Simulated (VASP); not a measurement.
Runs of VASP 6.6.1 on GaAs. The structure is that of space group Fm-3m (No. 225), or close to it. The cells are those of the table. 

```csv
task,cell,k mesh,cutoff (eV),gap on the mesh (eV),pressure (GPa)
relaxation of cell and atoms,"relaxed from a = 4.078 Å, angles 60.0°, 2 atoms",6 × 6 × 6,600,none,-0.1
relaxation of cell and atoms,"relaxed from a = 3.814 Å, angles 60.0°, 2 atoms",18 × 18 × 18,600,none,0.1
single point,"a = 4.078 Å, angles 60.0°, 2 atoms",6 × 6 × 6,520,none,(a)
single point,"a = 3.812 Å, angles 60.0°, 2 atoms",18 × 18 × 18,520,none,0.2
single point,"a = 3.814 Å, angles 60.0°, 2 atoms",6 × 6 × 6,520,none,0.1
```

Alike in all rows: level PBE; potentials or basis VASP PAW PBE potentials, release 64 (Ga_d, As); no spin polarisation; smearing gaussian 0.1 eV.

Question: Fill in the values left out.

Answer: (a) -8.8.

Caveats: the relaxation stopped at its first step, so nothing moved (at least some runs); the cell stands under tension (at least some runs).

A k mesh can miss the band edges, and the runs leave out spin-orbit coupling on As, Ga.

A gap of «none» marks levels without a gap at the run's occupations.

Wall times with 2 atoms in the input: PBE single point (3 runs), 8.5 to 63 s each; PBE cell relaxation (2 runs), 24 to 70 s each. They ran on one MPI rank of Intel Xeon Platinum 8488C (Sapphire Rapids). Launch command: `mpirun -np 1 vasp_std > vasp.out`. This isn't a like-for-like benchmark. The hosts were shared with other jobs, which can slow a run.
